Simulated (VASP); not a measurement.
# TePtS in VASP: a series of runs, part 2 of 3

VASP 6.6.1.

## Step 3: Single point, PBE

The input, INCAR:

```
SYSTEM = TePtS
PREC = Accurate
ENCUT = 520
EDIFF = 1E-6
ISMEAR = 0
SIGMA = 0.01
LREAL = .False.
LASPH = .True.
NELM = 100
ALGO = Normal
ISIF = 2
LWAVE = .False.
LCHARG = .True.
LDIPOL = .True.
IDIPOL = 3
DIPOL = 0.5 0.5 0.299
GGA = PE
LELF = .True.
LVHAR = .True.
LVACPOTAV = .True.
NBANDS = 18
```

The input, KPOINTS:

```
Automatic mesh
0
Gamma
  6 6 1
  0 0 0
```

The input, POSCAR:

```
TePtS
1.0
    3.7733859960      0.0000000000      0.0000000000
   -1.8866929980      3.2678481309      0.0000000000
    0.0000000000      0.0000000000     30.1057745008
Pt S Te
1 1 1
Direct
    0.0000000000      0.0000000000      0.3015164514
    0.3333333333      0.6666666667      0.3415033736
    0.6666666667      0.3333333333      0.2538180888
```

Potentials or basis: VASP PAW PBE potentials, release 64 (Pt, S, Te).

Run with:

```console
> cat potpaw_PBE.64/Pt/POTCAR potpaw_PBE.64/S/POTCAR potpaw_PBE.64/Te/POTCAR > POTCAR
> mpirun -np 1 vasp_std > vasp.out
```

OUTCAR:

```text
SYSTEM = TePtS
   PREC = Accurate
   ENCUT = 520
   EDIFF = 1E-6
   ISMEAR = 0
   LREAL = .False.
   LASPH = .True.
   NELM = 100
   ISIF = 2
   GGA = PE

 ion  position               nearest neighbor table
   1  0.000  0.000  0.302-   2 2.49   2 2.49   2 2.49   3 2.61   3 2.61   3 2.61
   2  0.333  0.667  0.342-   1 2.49   1 2.49   1 2.49
   3  0.667  0.333  0.254-   1 2.61   1 2.61   1 2.61

  LATTYP: Found a hexagonal cell.
 ALAT       =     3.7733859960
 C/A-ratio  =     7.9784507953

  Lattice vectors:

 A1 = (   3.7733859960,   0.0000000000,   0.0000000000)
 A2 = (  -1.8866929980,   3.2678481309,   0.0000000000)
 A3 = (   0.0000000000,   0.0000000000,  30.1057745008)

Analysis of symmetry for initial positions (statically):
=====================================================================
 Subroutine PRICEL returns:
 Original cell was already a primitive cell.

 Routine SETGRP: Setting up the symmetry group for a
 hexagonal supercell.

 Subroutine GETGRP returns: Found  6 space group operations
 (whereof  6 operations were pure point group operations)
[... 152 lines left out ...]

 val. band max:       -3.3766203707   @ k =   0.1667  -0.0000   0.0000
 cond. band min:      -2.4142292985   @ k =   0.3333   0.3333   0.0000
 fundamental gap:      0.9623910721
 Fermi energy:        -3.3253017277

 k-point     1 :       0.0000    0.0000    0.0000
  band No.  band energies     occupation
      1     -16.7692      2.00000
      2     -14.7218      2.00000
      3      -8.5424      2.00000
      4      -8.5424      2.00000
      5      -8.4608      2.00000
      6      -6.4334      2.00000
[... 124 lines left out ...]
      5      -8.0856      2.00000
      6      -6.9437      2.00000
[... 10 lines left out ...]
     17       4.7756      0.00000
     18       5.5043      0.00000

------------------------ aborting loop because EDIFF is reached ----------------------------------------

  FORCE on cell =-STRESS in cart. coord.  units (eV):
  Direction    XX          YY          ZZ          XY          YZ          ZX
  --------------------------------------------------------------------------------------
  -------------------------------------------------------------------------------------
  Total        0.8988815      0.8988815      0.2760788      0.0000000      0.0000000      0.0000000
  in kB        3.8794497      3.8794497      1.1915185      0.0000000      0.0000000      0.0000000
  external PRESSURE =       2.9834727 kB  Pullay stress =       0.0000000 kB

 VOLUME and BASIS-vectors are now :
 -----------------------------------------------------------------------------
  energy-cutoff  :      520.00
  volume of cell :      371.23
      direct lattice vectors                 reciprocal lattice vectors
     3.773385996  0.000000000  0.000000000     0.265013969  0.153005886  0.000000000
    -1.886692998  3.267848131  0.000000000     0.000000000  0.306011773  0.000000000
     0.000000000  0.000000000 30.105774501     0.000000000  0.000000000  0.033216219

 POSITION                                       TOTAL-FORCE (eV/Angst)
 -----------------------------------------------------------------------------------
      0.00000      0.00000      9.07739         0.000000     -0.000000      0.197803
     -0.00000      2.17857     10.28122        -0.000000      0.000000      0.004278
      1.88669      1.08928      7.64139        -0.000000     -0.000000     -0.202081
 -----------------------------------------------------------------------------------
    total drift:                               -0.000000      0.000000     -0.000185

  FREE ENERGIE OF THE ION-ELECTRON SYSTEM (eV)
  ---------------------------------------------------
  free  energy   TOTEN  =       -14.1908775284 eV

  energy  without entropy=      -14.1908775284  energy(sigma->0) =      -14.19087753

 vacuum level on the upper side and lower side of the slab         2.942         1.441
```

OSZICAR:

```text
N       E                     dE             d eps       ncg     rms          rms(c)
DAV:   1     0.168745002174E+03    0.16875E+03   -0.66308E+03   252   0.845E+02
DAV:   2     0.664113772478E+01   -0.16210E+03   -0.15083E+03   376   0.150E+02
DAV:   3    -0.147843690241E+02   -0.21426E+02   -0.21144E+02   320   0.673E+01
[... 13 lines left out ...]
DAV:  17    -0.141908592819E+02   -0.22683E-04   -0.11862E-06   238   0.316E-03    0.137E-03
DAV:  18    -0.141908709102E+02   -0.11628E-04   -0.79322E-07   248   0.224E-03    0.826E-04
DAV:  19    -0.141908744225E+02   -0.35123E-05   -0.13516E-07   242   0.107E-03    0.413E-04
DAV:  20    -0.141908766063E+02   -0.21838E-05   -0.65528E-08   240   0.667E-04    0.234E-04
DAV:  21    -0.141908775284E+02   -0.92212E-06   -0.19581E-08   244   0.393E-04
   1 F= -.14190878E+02 E0= -.14190878E+02  d E =-.343350E-14
```

stdout:

```text
POSCAR found type information on POSCAR PtS Te
 POSCAR found :  3 types and       3 ions
 scaLAPACK will be used
 LDA part: xc-table for (Slater+PW92), standard interpolation
 POSCAR, INCAR and KPOINTS ok, starting setup
 FFT: planning ... GRIDC
 FFT: planning ... GRID_SOFT
 FFT: planning ... GRID
 WAVECAR not read
 entering main loop
 -----------------------------------------------------------------------------
|                                                                             |
|           W    W    AA    RRRRR   N    N  II  N    N   GGGG   !!!           |
|           W    W   A  A   R    R  NN   N  II  NN   N  G    G  !!!           |
|           W    W  A    A  R    R  N N  N  II  N N  N  G       !!!           |
|           W WW W  AAAAAA  RRRRR   N  N N  II  N  N N  G  GGG   !            |
|           WW  WW  A    A  R   R   N   NN  II  N   NN  G    G                |
|           W    W  A    A  R    R  N    N  II  N    N   GGGG   !!!           |
|                                                                             |
|     Did not find any points to average over, which means that no vacuum     |
|     field-free region was found. Please increase the size of  your cell     |
|     in the dimension of the dipole correction to obtain accurate            |
|     workfunction values.                                                    |
|                                                                             |
 -----------------------------------------------------------------------------
```

It took 2.5 min on 1 thread of Intel Xeon 8259CL, shared host; peak memory 0.46 GiB.

Results:

| Property | Result |
| --- | --- |
| Free energy | -14.1909 eV |
| Largest force | 0.202 eV/Å |
| Band gap on the k mesh | 0.96 eV (least direct gap 1.51 eV) |

Forces in eV/Å, atoms in the order of the input:
```
Pt   0.000  0.000  0.198
S    0.000  0.000  0.004
Te   0.000  0.000 -0.202
```

Caveat: spin-orbit coupling is left out, which moves the levels of the heavy elements.

## Step 4: Single point, LDA

The input, INCAR:

```
SYSTEM = TePtS
ALGO     = Normal         ! electronic algorithm
DIPOL    = 0.5 0.5 0.299
EDIFF    = 1E-7           ! SCF threshold, eV
ENCUT    = 520            ! plane-wave cutoff, eV
IDIPOL   = 3            
ISIF     = 2              ! what is computed and relaxed
ISMEAR   = 0              ! smearing method
LASPH    = .True.         ! aspherical terms in the spheres
LCHARG   = .False.        ! write CHGCAR
LDIPOL   = .True.       
LREAL    = .False.        ! projectors in reciprocal space
LWAVE    = .False.        ! write WAVECAR
NBANDS   = 18             ! bands
NELM     = 80             ! most SCF steps
PREC     = Accurate       ! precision mode
SIGMA    = 0.01           ! smearing width, eV
```

The input, KPOINTS:

```
k-points
0
Gamma
  6 6 1
  0 0 0
```

POSCAR is that of step 3.

Potentials or basis: VASP PAW LDA potentials, release 64 (Pt, S, Te).

Run with:

```console
> cat potpaw_LDA.64/Pt/POTCAR potpaw_LDA.64/S/POTCAR potpaw_LDA.64/Te/POTCAR > POTCAR
> mpirun -np 1 vasp_std > vasp.out
```

OUTCAR:

```text
SYSTEM = TePtS
   EDIFF = 1E-7
   ENCUT = 520
   ISIF = 2
   ISMEAR = 0
   LASPH = .True.
   LREAL = .False.
   NELM = 80
   PREC = Accurate

 ion  position               nearest neighbor table
   1  0.000  0.000  0.302-   2 2.49   2 2.49   2 2.49   3 2.61   3 2.61   3 2.61
   2  0.333  0.667  0.342-   1 2.49   1 2.49   1 2.49
   3  0.667  0.333  0.254-   1 2.61   1 2.61   1 2.61

  LATTYP: Found a hexagonal cell.
 ALAT       =     3.7733859960
 C/A-ratio  =     7.9784507953

  Lattice vectors:

 A1 = (   3.7733859960,   0.0000000000,   0.0000000000)
 A2 = (  -1.8866929980,   3.2678481309,   0.0000000000)
 A3 = (   0.0000000000,   0.0000000000,  30.1057745008)

Analysis of symmetry for initial positions (statically):
=====================================================================
 Subroutine PRICEL returns:
 Original cell was already a primitive cell.

 Routine SETGRP: Setting up the symmetry group for a
 hexagonal supercell.

 Subroutine GETGRP returns: Found  6 space group operations
 (whereof  6 operations were pure point group operations)
 out of a pool of 24 trial point group operations.

The static configuration has the point symmetry C_3v.

Analysis of symmetry for dynamics (positions and initial velocities):
=====================================================================
 Subroutine PRICEL returns:
 Original cell was already a primitive cell.

 Routine SETGRP: Setting up the symmetry group for a
 hexagonal supercell.

 Subroutine GETGRP returns: Found  6 space group operations
 (whereof  6 operations were pure point group operations)
 out of a pool of 24 trial point group operations.

The dynamic configuration has the point symmetry C_3v.

 Subroutine INISYM returns: Found  6 space group operations
 (whereof  6 operations are pure point group operations),
 and found     1 'primitive' translations

----------------------------------------------------------------------------------------

[... 100 lines left out ...]
   LORBIT       =      0    0 simple, 1 ext, 2 COOP (PROOUT), +10 PAW based schemes
   GGA     = CA    functional components
   LHFCALC =     F    Hartree Fock is set to
   AEXX    =    0.0000 exact exchange contribution
   IVDW    =     0    specifies the selected vdW correction
   LEPSILON=     F    determine dielectric tensor
   LRPA    =     F    only Hartree local field effects (RPA)
 non-spin polarized calculation
 Gauss-broadening in eV      SIGMA  =   0.01
  energy-cutoff  :      520.00
  volume of cell :      371.23
 maximum number of plane-waves:     10031
 NGX is ok and might be reduce to    28
   NGX = 13   NGY = 13   NGZ =111

 number of electron      21.9999997 magnetization

 dipolmoment           0.000000      0.000000      0.099302 electrons x Angstroem

 Free energy of the ion-electron system (eV)
  ---------------------------------------------------
  ext. energy  EPLUGINS =         0.00000000
  ---------------------------------------------------
  free energy    TOTEN  =       -16.66388364 eV

  energy without entropy =      -16.66388364  energy(sigma->0) =      -16.66388364

 E-fermi :  -3.5106     XC(G=0):  -2.3254

 val. band max:       -3.5925372761   @ k =   0.1667  -0.0000   0.0000
 cond. band min:      -2.6710368694   @ k =   0.3333   0.3333   0.0000
 fundamental gap:      0.9215004067
 Fermi energy:        -3.5106010733

 k-point     1 :       0.0000    0.0000    0.0000
  band No.  band energies     occupation
      1     -16.9760      2.00000
      2     -14.9298      2.00000
      3      -8.7965      2.00000
      4      -8.7965      2.00000
      5      -8.6798      2.00000
      6      -6.6606      2.00000
[... 124 lines left out ...]
      5      -8.3442      2.00000
      6      -7.1833      2.00000
[... 10 lines left out ...]
     17       4.5194      0.00000
     18       5.1984      0.00000

------------------------ aborting loop because EDIFF is reached ----------------------------------------

 vacuum level on the upper side and lower side of the slab       (xc-potential included)         0.707        -0.724

  FORCE on cell =-STRESS in cart. coord.  units (eV):
  Direction    XX          YY          ZZ          XY          YZ          ZX
  --------------------------------------------------------------------------------------
  -------------------------------------------------------------------------------------
  Total       -1.8082071     -1.8082071     -1.4167951      0.0000000      0.0000000      0.0000000
  in kB       -7.8039746     -7.8039746     -6.1146940      0.0000000      0.0000000      0.0000000
  external PRESSURE =      -7.2408811 kB  Pullay stress =       0.0000000 kB

 VOLUME and BASIS-vectors are now :
 -----------------------------------------------------------------------------
  energy-cutoff  :      520.00
  volume of cell :      371.23
      direct lattice vectors                 reciprocal lattice vectors
     3.773385996  0.000000000  0.000000000     0.265013969  0.153005886  0.000000000
    -1.886692998  3.267848131  0.000000000     0.000000000  0.306011773  0.000000000
     0.000000000  0.000000000 30.105774501     0.000000000  0.000000000  0.033216219

 POSITION                                       TOTAL-FORCE (eV/Angst)
 -----------------------------------------------------------------------------------
      0.00000      0.00000      9.07739        -0.000000      0.000000      0.089813
     -0.00000      2.17857     10.28122        -0.000000      0.000000     -0.578005
      1.88669      1.08928      7.64139         0.000000     -0.000000      0.488192
 -----------------------------------------------------------------------------------
    total drift:                               -0.000000      0.000000     -0.000187

  FREE ENERGIE OF THE ION-ELECTRON SYSTEM (eV)
  ---------------------------------------------------
  free  energy   TOTEN  =       -16.6638836380 eV

  energy  without entropy=      -16.6638836380  energy(sigma->0) =      -16.66388364

 vacuum level on the upper side and lower side of the slab         2.931         1.474
```

OSZICAR:

```text
N       E                     dE             d eps       ncg     rms          rms(c)
DAV:   1     0.168430741179E+03    0.16843E+03   -0.66450E+03   252   0.845E+02
DAV:   2     0.494135586687E+01   -0.16349E+03   -0.15253E+03   368   0.152E+02
DAV:   3    -0.172529594367E+02   -0.22194E+02   -0.21905E+02   322   0.680E+01
[... 18 lines left out ...]
DAV:  22    -0.166638824980E+02   -0.10126E-05   -0.21699E-08   254   0.374E-04    0.176E-04
DAV:  23    -0.166638831733E+02   -0.67528E-06   -0.12590E-08   240   0.385E-04    0.836E-05
DAV:  24    -0.166638834000E+02   -0.22673E-06   -0.13026E-09   270   0.154E-04    0.729E-05
DAV:  25    -0.166638835825E+02   -0.18252E-06   -0.10161E-09   252   0.110E-04    0.317E-05
DAV:  26    -0.166638836380E+02   -0.55456E-07    0.11854E-10   254   0.574E-05
   1 F= -.16663884E+02 E0= -.16663884E+02  d E =-.655897E-32
```

Run time: 2.4 min. Hardware: 1 thread of Intel Xeon 8259CL, shared host; peak memory 0.36 GiB.

Results:

- Free energy: -16.6639 eV
- Largest force: 0.578 eV/Å
- Band gap on the k mesh: 0.92 eV (least direct gap 1.45 eV)

Forces in eV/Å, atoms in the order of the input:
```
Pt   0.000  0.000  0.090
S    0.000  0.000 -0.578
Te   0.000  0.000  0.488
```

Caveat: spin-orbit coupling is left out, which moves the levels of the heavy elements.

(Part 2 of 3 ends here.)
